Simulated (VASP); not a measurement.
Write the native input for VASP 6.6.1 that does the following.

- Task: single point
- Functional: PBEsol
- Potentials or basis: VASP PAW PBE potentials, release 64 (S, W_sv)
- Cutoff: 400 eV
- k mesh: 12 × 12 × 1
- Occupations: gaussian, width 0.03 eV
- Spin: no spin polarisation
- Dipole correction: yes
- Further INCAR settings: ALGO = Normal; EDIFF = 1e-06; NBANDS = 20; NELMDL = -8

The structure of WS2 (n.B) lies in POSCAR:

```
WS2
1.0
    3.1456669309      0.0000000000      0.0000000000
   -1.5728334655      2.7242274740      0.0000000000
    0.0000000000      0.0000000000     30.0800000023
S W
2 1
Direct
    0.6666666667      0.3333333333      0.2328149232
    0.6666666667      0.3333333333      0.3369989065
    0.3333333333      0.6666666667      0.2849069149
```

One way to write it, as run:

INCAR

```
PREC = Accurate
ENCUT = 400
EDIFF = 1E-6
ISMEAR = 0
SIGMA = 0.03
LREAL = F
LASPH = T
NELM = 120
ALGO = Normal
ISIF = 2
LWAVE = F
LCHARG = T
LDIPOL = T
IDIPOL = 3
DIPOL = 0.5 0.5 0.285
GGA = PS
LELF = T
LVHAR = T
LVACPOTAV = T
NBANDS = 20
GGA_COMPAT = F
NELMDL = -8
```

KPOINTS

```
regular mesh
0
Gamma
  12 12 1
```

Potentials or basis: VASP PAW PBE potentials, release 64 (S, W_sv).

Run with:

```bash
$ cat potpaw_PBE.64/S/POTCAR potpaw_PBE.64/W_sv/POTCAR > POTCAR
$ mpirun -np 1 vasp_std > vasp.out
```

It gave:

```yaml
Largest_force: 0.021 eV/Å
Band_gap_on_the_k_mesh: 1.94 eV, direct
```

Caveat: the PAW data sets were made with another functional, which shifts forces and pressure a little; spin-orbit coupling is left out, which moves the levels of the heavy elements.

It used 370 s of CPU time on 1 thread of AMD EPYC 7R13 Processor (Zen 3), on a shared host.
